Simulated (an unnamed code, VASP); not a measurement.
Two plane-wave programs on CaGe4N

INCAR

```
SYSTEM = CaGe4N
ALGO = Normal
EDIFF = 1E-6
ENCUT = 520
GGA = PE
ISIF = 2
ISMEAR = 0
LASPH = .True.
LCHARG = .False.
LREAL = .False.
LWAVE = .False.
NBANDS = 44
NELM = 100
PREC = Accurate
SIGMA = 0.1
```

The input KPOINTS:

```
k-points
0
Gamma
  4 4 4
  0 0 0
```

File POSCAR:

```
CaGe4N
1.0
    0.0000000000      3.9333667900      3.9333667900
    3.9333667900      0.0000000000      3.9333667900
    3.9333667900      3.9333667900      0.0000000000
Ca Ge N
1 4 1
Direct
    0.0000000000      0.0000000000      0.0000000000
    0.1250000000      0.6250000000      0.6250000000
    0.6250000000      0.6250000000      0.6250000000
    0.6250000000      0.1250000000      0.6250000000
    0.6250000000      0.6250000000      0.1250000000
    0.2500000000      0.2500000000      0.2500000000
```

Input for the unnamed code:

```yaml
crystal:
  lattice:
    - [0.0, 3.93336679, 3.93336679]
    - [3.93336679, 0.0, 3.93336679]
    - [3.93336679, 3.93336679, 0.0]
  atoms:
    - { symbol: Ca, position: [0.0, 0.0, 0.0] }
    - { symbol: Ge, position: [0.125, 0.625, 0.625] }
    - { symbol: Ge, position: [0.625, 0.625, 0.625] }
    - { symbol: Ge, position: [0.625, 0.125, 0.625] }
    - { symbol: Ge, position: [0.625, 0.625, 0.125] }
    - { symbol: "N", position: [0.25, 0.25, 0.25] }
basis:
  ecutwfc: 420
kpoints:
  mp_grid: { grid: [4, 4, 4] }
hamiltonian:
  xc: pbe
scf:
  occupations: { method: gaussian, width: 0.1 }
  lower_state_search: "off"
output:
  forces: true
  stress: true
  eigenvalues: true
```

Change from the starting cell: species swapped into the ZrZnNi4 type (F-43m, No. 216).

Alike in both runs: task single point; functional PBE; k mesh 4 × 4 × 4; occupations gaussian, width 0.1 eV; no spin polarisation.

|  | VASP | unnamed code |
| --- | --- | --- |
| version | VASP 6.6.1 | unnamed code |
| potentials or method | VASP PAW PBE potentials, release 64 (Ca_sv, Ge_d, N) | scalar-relativistic, plane waves, PAW |
| plane-wave cutoff (eV) | 520 | 420 |
| valence electrons in the cell | 71 | 71 |

|  | VASP | unnamed code | unnamed code less VASP |
| --- | --- | --- | --- |
| gap on the k mesh at the Fermi level (eV) | none | none | - |
| pressure (GPa) | -3.9 | -3.9 | -0.03 |

A gap of «none» marks a metal or a gap that the smearing closes. With one functional, cell and mesh, what is left measures potentials, basis and numerics.

Cost of the runs:

- unnamed code: 6.2 s of wall time on 1 thread of an Intel Xeon at 2.5 GHz (Skylake/Cascade Lake), started by `dft run input.yaml --threads 1 --pin off --max-ram 2560MiB --backend cpu --events-out ev --progress --plain --runs-dir out`.

Each time is that of a single run on a shared host, so it is rough. A time includes anything else that the run computed. The unnamed code was a development build. These times show the scale of the cost.
